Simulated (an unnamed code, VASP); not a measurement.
**One calculation of B, two programs**

```
B
1.0
     2.43275   -2.27890    0.00000
     2.43275    2.27890    0.00000
     0.00000    0.00000    3.04518
B
4
Direct
  0.26278 0.14351 0.25000
  0.73722 0.85649 0.75000
  0.85649 0.73722 0.25000
  0.14351 0.26278 0.75000
```

Alike in both runs: task relaxation of cell and atoms; functional PBE; k mesh 6 × 6 × 6; occupations gaussian, width 0.1 eV; no spin polarisation.

|  | VASP | unnamed code |
| --- | --- | --- |
| version | VASP 6.6.1 | unnamed code |
| potentials or method | VASP PAW PBE potentials, release 64 (B), cutoff 600 eV | scalar-relativistic, plane waves, PAW |
| valence electrons in the cell | 12 | 12 |

|  | VASP | unnamed code | unnamed code less VASP |
| --- | --- | --- | --- |
| gap on the k mesh at the Fermi level, each at its own relaxed structure (eV) | none | none | - |
| relaxed volume (Å³/atom) | 6.59 | 6.59 | -0.002 |
| relaxed length of the cell vector where the two differ most in proportion (Å) | 2.983 | 2.982 | -0.0012 |

A gap of «none» marks a metal or a gap that the smearing closes.

Noted on VASP's run: the volume moved by over 15 %.

How long it took:

|  | VASP | unnamed code |
| --- | --- | --- |
| wall time | not given | 19 s |
| run on | 1 core | 1 thread |
| processor | Intel Xeon Platinum 8488C (Sapphire Rapids) | Intel Xeon Platinum 8259CL (Skylake/Cascade Lake) |
| launch command | `mpirun -np 1 vasp_std > vasp.out` | `dft run input.yaml --threads 1 --pin off --max-ram 2560MiB --backend cpu --events-out ev --progress --plain --runs-dir out` |

Each time is that of a single run on a shared host, so it is rough. The unnamed code's time covers its whole relaxation, of 15 steps. The unnamed code was a development build. These times show the scale of the cost.
